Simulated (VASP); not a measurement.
Here is a VASP 6.6.1 calculation.

INCAR

```
SYSTEM = AlGe4As
PREC = Accurate
ENCUT = 520
EDIFF = 1E-6
ISMEAR = -1
SIGMA = 0.05
LREAL = .False.
LASPH = .True.
NELM = 60
ALGO = Normal
ISIF = 2
LWAVE = .False.
LCHARG = .False.
GGA = PS
NBANDS = 76
```

Contents of KPOINTS:

```
regular mesh
0
Gamma
  4 3 1
  0 0 0
```

POSCAR

```
AlGe4As
1.0
    2.8370490000     -2.8370490000      0.0000000000
    0.0000000000      0.0000000000      5.6740990000
   -8.5137620000     -8.5137620000      0.0000000000
Al Ge As
2 8 2
Direct
    0.0008020000      0.9946650000      0.6678840000
    0.5057050000      0.5210950000      0.8314600000
    0.9813830000      0.9967840000      0.9987660000
    0.0138180000      0.2520170000      0.4954810000
    0.0058270000      0.0013740000      0.3390060000
    0.9936900000      0.2502870000      0.1633030000
    0.5098160000      0.4952210000      0.5034030000
    0.5163810000      0.7715890000      0.3302590000
    0.5006230000      0.4940570000      0.1670350000
    0.4688020000      0.7601580000      0.9992390000
    0.0082320000      0.2515320000      0.8412160000
    0.5033260000      0.7373560000      0.6732390000
```

Potentials or basis: VASP PAW PBE potentials, release 64 (Al, Ge_d, As).

Launch:

```console
$ cat potpaw_PBE.64/Al/POTCAR potpaw_PBE.64/Ge_d/POTCAR potpaw_PBE.64/As/POTCAR > POTCAR
$ mpirun -np 1 vasp_std > vasp.out
```

Q: What does it give for the band gap on the k mesh?

A: 0.14 eV (least direct gap 0.23 eV).

Q: What does it give for the largest force?

A: 2.289 eV/Å.

Forces in eV/Å, atoms in the order of the input:
```
Al   0.039 -0.100  0.502
Al  -1.085 -1.158 -1.650
Ge  -0.856 -0.172  0.219
Ge  -1.100 -0.813 -0.054
Ge   1.238  0.571  0.568
Ge  -0.133 -0.545 -0.240
Ge   0.772  0.539  0.554
Ge  -0.850 -0.030 -1.372
Ge  -0.143  0.273  0.769
Ge   0.340 -0.587 -0.577
As   0.698  0.841  0.357
As   1.081  1.181  0.924
```

Caveat: the k points lie up to 0.52 Å⁻¹ apart; semilocal functionals underestimate gaps, and a narrow one can read as zero; the PAW data sets were made with another functional, which shifts forces and pressure a little.

Timing: a run of the PBEsol single point behind this (12 atoms in its input) took 3.3 min (wall time) on one MPI rank of Intel Xeon Platinum 8259CL (Skylake/Cascade Lake). The host was shared, so the time is rough.
